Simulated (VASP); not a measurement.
# Bi2Se3 in VASP: single point with PBE+D3(BJ)

Aim: the single point of Bi2Se3 with PBE+D3(BJ).

Everything below comes from runs of VASP 6.6.1. Logs are shortened: lines on timing, memory, paths and dates and some standing lists are left out, and cuts for length are marked.

### Step 1. The cell of the first run

The cell holds a slab with vacuum, 15 atoms: a = 4.144 Å, b = 9.790 Å, c = 24.931 Å, α = 90.00°, β = 90.00°, γ = 102.22°.

### Step 2. Single point, PBE+D3(BJ)

INCAR reads:

```
PREC     = Accurate       # precision mode
ENCUT    = 400            # plane-wave cutoff, eV
EDIFF    = 1E-6           # SCF threshold, eV
ISMEAR   = 0              # smearing method
SIGMA    = 0.05           # smearing width, eV
LREAL    = False          # projectors in reciprocal space
LASPH    = True           # aspherical terms in the spheres
NELM     = 120            # most SCF steps
ALGO     = Normal         # electronic algorithm
ISIF     = 2              # what is computed and relaxed
LWAVE    = False          # write WAVECAR
LCHARG   = False          # write CHGCAR
LDIPOL   = True         
IDIPOL   = 3            
DIPOL    = 0.5 0.5 0.499
GGA      = PE             # functional
IVDW     = 12             # dispersion correction
NBANDS   = 85             # bands
ISYM     = 0            
GGA_COMPAT= False        
NELMDL   = -8
```

KPOINTS reads:

```
regular mesh
0
Gamma
  9 4 1
```

POSCAR reads:

```
Bi2Se3
1.0
    4.1436098500      0.0000000000      0.0000000000
   -2.0718049250      9.5679435511      0.0000000000
    0.0000000000      0.0000000000     24.9310651012
Se Bi
9 6
Direct
    0.6890012785      0.3780025570      0.3008295061
    0.8344426570      0.6688853140      0.3834789461
    0.5234439355      0.0468878710      0.4135574796
    0.2124452140      0.4248904280      0.4436360132
    0.3578865925      0.7157731850      0.5262854532
    0.0468878710      0.0937757420      0.5563639868
    0.7358891495      0.4717782990      0.5864425204
    0.8813305280      0.7626610560      0.6690919604
    0.5703318065      0.1406636130      0.6991704939
    0.4081502310      0.8163004620      0.3279922790
    0.1152937045      0.2305874090      0.3563161731
    0.9315941665      0.8631883329      0.4707987862
    0.6387376400      0.2774752800      0.4991226803
    0.4550381020      0.9100762039      0.6136052933
    0.1621815755      0.3243631510      0.6419291874
```

Potentials or basis: VASP PAW PBE potentials, release 64 (Se, Bi_d).

Command:

```bash
$ cat potpaw_PBE.64/Se/POTCAR potpaw_PBE.64/Bi_d/POTCAR > POTCAR
$ mpirun -np 1 vasp_std > vasp.out
```

OUTCAR:

```text
PREC = Accurate
   ENCUT = 400
   EDIFF = 1E-6
   ISMEAR = 0
   LREAL = False
   LASPH = True
   NELM = 120
   ISIF = 2
   GGA = PE
   IVDW = 12
   ISYM = 0
   NELMDL = -8
 IVDW          = 12

 ion  position               nearest neighbor table
   1  0.689  0.378  0.301-  11 2.86  11 2.86
   2  0.834  0.669  0.383-  12 2.86  10 2.86  10 2.86
   3  0.523  0.047  0.414-  10 3.07  11 3.07  11 3.07  13 3.07  12 3.07  12 3.07
   4  0.212  0.425  0.444-  13 2.86  13 2.86  11 2.86
   5  0.358  0.716  0.526-  12 2.86  12 2.86  14 2.86
   6  0.047  0.094  0.556-  15 3.07  13 3.07  13 3.07  12 3.07  14 3.07  14 3.07
   7  0.736  0.472  0.586-  15 2.86  15 2.86  13 2.86
   8  0.881  0.763  0.669-  14 2.86  14 2.86
   9  0.570  0.141  0.699-  15 3.07  15 3.07  14 3.07
  10  0.408  0.816  0.328-   2 2.86   2 2.86   3 3.07
  11  0.115  0.231  0.356-   1 2.86   1 2.86   4 2.86   3 3.07   3 3.07
  12  0.932  0.863  0.471-   5 2.86   5 2.86   2 2.86   6 3.07   3 3.07   3 3.07
  13  0.639  0.277  0.499-   4 2.86   4 2.86   7 2.86   6 3.07   6 3.07   3 3.07
  14  0.455  0.910  0.614-   8 2.86   5 2.86   8 2.86   9 3.07   6 3.07   6 3.07
  15  0.162  0.324  0.642-   7 2.86   7 2.86   6 3.07   9 3.07   9 3.07

IMPORTANT INFORMATION: All symmetrisations will be switched off!
NOSYMM: (Re-)initialisation of all symmetry stuff for point group C_1.

----------------------------------------------------------------------------------------

                                     Primitive cell

  volume of cell :     988.4126

  direct lattice vectors                    reciprocal lattice vectors
     4.143609850  0.000000000  0.000000000     0.241335463  0.052257833  0.000000000
    -2.071804925  9.567943551  0.000000000     0.000000000  0.104515667  0.000000000
     0.000000000  0.000000000 24.931065101     0.000000000  0.000000000  0.040110601

  length of vectors
     4.143609850  9.789684338 24.931065101     0.246928505  0.104515667  0.040110601

  position of ions in fractional coordinates (direct lattice)
     0.689001279  0.378002557  0.300829506
     0.834442657  0.668885314  0.383478946
     0.523443935  0.046887871  0.413557480
     0.212445214  0.424890428  0.443636013
     0.357886593  0.715773185  0.526285453
     0.046887871  0.093775742  0.556363987
     0.735889149  0.471778299  0.586442520
     0.881330528  0.762661056  0.669091960
     0.570331807  0.140663613  0.699170494
     0.408150231  0.816300462  0.327992279
     0.115293704  0.230587409  0.356316173
     0.931594166  0.863188333  0.470798786
     0.638737640  0.277475280  0.499122680
     0.455038102  0.910076204  0.613605293
     0.162181575  0.324363151  0.641929187

  ion indices of the primitive-cell ions
   primitive index   ion index
                 1           1
                 2           2
                 3           3
                 4           4
                 5           5
                 6           6
                 7           7
                 8           8
                 9           9
                10          10
                11          11
                12          12
                13          13
                14          14
                15          15

----------------------------------------------------------------------------------------

 KPOINTS: regular mesh

Automatic generation of k-mesh.
 Grid dimensions read from file:
 generate k-points for:    9    4    1

 Generating k-lattice:

  Cartesian coordinates                     Fractional coordinates (reciprocal lattice)
     0.026815051  0.005806426  0.000000000     0.111111111 -0.000000000  0.000000000
     0.000000000  0.026128917  0.000000000     0.000000000  0.250000000  0.000000000
     0.000000000  0.000000000  0.040110601     0.000000000  0.000000000  1.000000000

  Length of vectors
     0.027436501  0.026128917  0.040110601

  Shift w.r.t. Gamma in fractional coordinates (k-lattice)
     0.000000000  0.000000000  0.000000000

 -----------------------------------------------------------------------------
|                                                                             |
|           W    W    AA    RRRRR   N    N  II  N    N   GGGG   !!!           |
|           W    W   A  A   R    R  NN   N  II  NN   N  G    G  !!!           |
|           W    W  A    A  R    R  N N  N  II  N N  N  G       !!!           |
|           W WW W  AAAAAA  RRRRR   N  N N  II  N  N N  G  GGG   !            |
|           WW  WW  A    A  R   R   N   NN  II  N   NN  G    G                |
|           W    W  A    A  R    R  N    N  II  N    N   GGGG   !!!           |
|                                                                             |
|     Your reciprocal lattice and k-lattice belong to different lattice       |
|     classes:                                                                |
|                                                                             |
|        The reciprocal lattice is base centered orthorhombic,                |
|        whereas your k-lattice is simple monoclinic.                         |
|                                                                             |
|     Results are often still useful ...                                      |
|                                                                             |
 -----------------------------------------------------------------------------

 WARNING: IBZKPT: internal override: KBLOWUP is changed to .FALSE.
      ... skipping the blow-up phase ...

 Subroutine IBZKPT returns following result:
 ===========================================

 Found     19 irreducible k-points:

 Following reciprocal coordinates:
            Coordinates               Weight
  0.000000  0.000000  0.000000      1.000000
  0.111111 -0.000000  0.000000      2.000000
  0.222222 -0.000000  0.000000      2.000000
  0.333333  0.000000  0.000000      2.000000
  0.444444 -0.000000  0.000000      2.000000
  0.000000  0.250000  0.000000      2.000000
[... 11 lines left out ...]
  0.333333  0.500000  0.000000      2.000000
  0.444444  0.500000  0.000000      2.000000
   k-points           NKPTS =     19   k-points in BZ     NKDIM =     19   number of bands    NBANDS=     85
   number of dos      NEDOS =    301   number of ions     NIONS =     15
   total plane-waves  NPLWV = 301056
   dimension x,y,z NGX =    28 NGY =   64 NGZ =  168
   dimension x,y,z NGXF=    56 NGYF=  128 NGZF=  336
   ions per type =               9   6
   NGX,Y,Z   is equivalent  to a cutoff of  11.23, 10.87, 11.20 a.u.
   NGXF,Y,Z  is equivalent  to a cutoff of  22.47, 21.74, 22.41 a.u.
 SYSTEM =  unknown system
   PREC   = accura    normal or accurate (medium, high low for compatibility)
   ISTART =      0    job   : 0-new  1-cont  2-samecut
   ICHARG =      2    charge: 1-file 2-atom 10-const
   ISPIN  =      1    spin polarized calculation?
   LNONCOLLINEAR =      F non collinear calculations
   LSORBIT =      F    spin-orbit coupling
   LASPH  =      T    aspherical Exc in radial PAW
   ENCUT  =  400.0 eV  29.40 Ry    5.42 a.u.   6.76 15.96 40.66*2*pi/ulx,y,z
   NELM   =    120;   NELMIN=  2; NELMDL= -8     # of ELM steps
   EDIFF  = 0.1E-05   stopping-criterion for ELM
   LREAL  =      F    real-space projection
   EDIFFG = 0.1E-04   stopping-criterion for IOM
   NSW    =      0    number of steps for IOM
   IBRION =     -1    ionic relax: 0-MD 1-quasi-New 2-CG
   NFREE  =      0    steps in history (QN), initial steepest desc. (CG)
   ISIF   =      2    stress and relaxation
   ISYM   =      0    0-nonsym 1-usesym 2-fastsym
   POTIM  = 0.5000    time-step for ionic-motion
   TEBEG  =    0.0;   TEEND  =   0.0 temperature during run
   PSTRESS=    0.0 pullay stress
   NELECT =     144.0000    total number of electrons
   NUPDOWN=      -1.0000    fix difference up-down
   EMIN   =  10.00;   EMAX   =-10.00  energy-range for DOS
   EFERMI =   0.00;   METHOD = LEGACY
   ISMEAR =     0;   SIGMA  =   0.05  broadening in eV -4-tet -1-fermi 0-gaus
   EFERMI_NEDOS =   21; number of points for ismear=-14 and -15
   IALGO  =     38    algorithm
   IMIX   =      4    mixing-type and parameters
     AMIX     =   0.40;   BMIX     =  1.00
     AMIX_MAG =   1.60;   BMIX_MAG =  1.00
  volume/ion in A,a.u.               =      65.89       444.68
  Fermi-wavevector in a.u.,A,eV,Ry     =   0.861423  1.627853 10.096187  0.742049
  Thomas-Fermi vector in A             =   1.979074
   LORBIT       =      0    0 simple, 1 ext, 2 COOP (PROOUT), +10 PAW based schemes
   GGA     = PE    functional components
   LHFCALC =     F    Hartree Fock is set to
   AEXX    =    0.0000 exact exchange contribution
   IVDW    =    12    specifies the selected vdW correction
   LEPSILON=     F    determine dielectric tensor
   LRPA    =     F    only Hartree local field effects (RPA)
 non-spin polarized calculation
 Gauss-broadening in eV      SIGMA  =   0.05
  energy-cutoff  :      400.00
  volume of cell :      988.41
 maximum number of plane-waves:     17993
   NGX = 13   NGY = 31   NGZ = 81

 dipolmoment           0.000000      0.000000     -0.300230 electrons x Angstroem

 number of electron     144.0000010 magnetization

 dipolmoment           0.000000      0.000000      0.297389 electrons x Angstroem

 Free energy of the ion-electron system (eV)
  ---------------------------------------------------
  ext. energy  EPLUGINS =         0.00000000
  ---------------------------------------------------
  free energy    TOTEN  =       -57.09565962 eV

  energy without entropy =      -57.09324110  energy(sigma->0) =      -57.09445036

 E-fermi :  -0.7696     XC(G=0):  -4.7131

 val. band max:       -0.8033509252   @ k =   0.1111   0.5000   0.0000
 cond. band min:      -0.7294538826   @ k =   0.0000   0.2500   0.0000
 fundamental gap:      0.0738970426
 Fermi energy:        -0.7696385627

 k-point     1 :       0.0000    0.0000    0.0000
  band No.  band energies     occupation
      1     -24.6691      2.00000
      2     -24.6614      2.00000
      3     -24.6142      2.00000
      4     -24.5997      2.00000
      5     -24.5942      2.00000
      6     -24.0793      2.00000
[... 76 lines left out ...]
     83       1.6689      0.00000
     84       1.7643      0.00000

 k-point     2 :       0.1111   -0.0000    0.0000
  band No.  band energies     occupation
      1     -24.6669      2.00000
      2     -24.6625      2.00000
      3     -24.6151      2.00000
      4     -24.5993      2.00000
      5     -24.5940      2.00000
      6     -24.0778      2.00000
[... 1472 lines left out ...]
  band No.  band energies     occupation
      1     -24.6760      2.00000
      2     -24.6457      2.00000
      3     -24.6208      2.00000
      4     -24.5966      2.00000
      5     -24.5917      2.00000
      6     -24.0683      2.00000
[... 76 lines left out ...]
     83       2.1843      0.00000
     84       2.3563      0.00000
 [bands above 84 left out]

------------------------ aborting loop because EDIFF is reached ----------------------------------------

 vacuum level on the upper side and lower side of the slab       (xc-potential included)         0.571        -0.754

 Edisp (eV)   -4.65881

 E8    (eV) :    -2.1707

  FORCE on cell =-STRESS in cart. coord.  units (eV):
  Direction    XX          YY          ZZ          XY          YZ          ZX
  --------------------------------------------------------------------------------------
  -------------------------------------------------------------------------------------
  Total      -4.92970    -9.39589    -3.67365     0.00143    -1.32663    -0.00260
  in kB      -7.99084   -15.23036    -5.95484     0.00233    -2.15042    -0.00421
  external pressure =       -9.73 kB  Pullay stress =        0.00 kB

 VOLUME and BASIS-vectors are now :
 -----------------------------------------------------------------------------
  energy-cutoff  :      400.00
  volume of cell :      988.41
      direct lattice vectors                 reciprocal lattice vectors
     4.143609850  0.000000000  0.000000000     0.241335463  0.052257833  0.000000000
    -2.071804925  9.567943551  0.000000000     0.000000000  0.104515667  0.000000000
     0.000000000  0.000000000 24.931065101     0.000000000  0.000000000  0.040110601

 POSITION                                       TOTAL-FORCE (eV/Angst)
 -----------------------------------------------------------------------------------
      2.07180      3.61671      7.50000         0.000201     -0.659109      0.477909
      2.07180      6.39986      9.56054        -0.000446      0.199948     -0.873585
      2.07180      0.44862     10.31043        -0.000196     -0.692360     -0.310232
      0.00000      4.06533     11.06032         0.000360     -0.054002     -0.471644
      0.00000      6.84848     13.12086         0.000320     -0.010453     -0.526037
      0.00000      0.89724     13.87075         0.000075      0.735074     -0.158035
      2.07180      4.51395     14.62064         0.000358      0.272926     -0.884562
      2.07180      7.29710     16.68118        -0.000993      0.207782     -0.578275
      2.07180      1.34586     17.43107         0.000462      0.442107     -1.156666
      0.00000      7.81032      8.17720         0.000642     -0.135927      1.194187
     -0.00000      2.20625      8.88334        -0.000208      1.339582     -0.761079
      2.07180      8.25894     11.73752        -0.000158      0.022654      0.683321
      2.07180      2.65487     12.44366        -0.000117      0.071325      0.584058
      0.00000      8.70756     15.29783         0.000246     -0.164617      1.713978
      0.00000      3.10349     16.00398        -0.000545     -1.574930      1.066662
 -----------------------------------------------------------------------------------
    total drift:                                0.000211      0.000246     -0.000454

  FREE ENERGIE OF THE ION-ELECTRON SYSTEM (eV)
  ---------------------------------------------------
  free  energy   TOTEN  =       -61.7544726937 eV

  energy  without entropy=      -61.7520541784  energy(sigma->0) =      -61.75326344

 vacuum level on the upper side and lower side of the slab         4.988         3.624
```

Run time: 56 min. Hardware: 1 thread of Intel Xeon 8259CL, shared host; peak memory 1.1 GiB.

What came out:

- Free energy: -61.7545 eV
- Largest force: 1.902 eV/Å
- Band gap on the k mesh: 0.07 eV (least direct gap 0.16 eV)
- Dispersion energy per atom: -0.311 eV

Forces on the atoms (eV/Å):
```
Se   0.000 -0.659  0.478
Se   0.000  0.200 -0.874
Se   0.000 -0.692 -0.310
Se   0.000 -0.054 -0.472
Se   0.000 -0.010 -0.526
Se   0.000  0.735 -0.158
Se   0.000  0.273 -0.885
Se  -0.001  0.208 -0.578
Se   0.000  0.442 -1.157
Bi   0.001 -0.136  1.194
Bi   0.000  1.340 -0.761
Bi   0.000  0.023  0.683
Bi   0.000  0.071  0.584
Bi   0.000 -0.165  1.714
Bi  -0.001 -1.575  1.067
```

Caveat: spin-orbit coupling is left out, which moves the levels of the heavy elements.
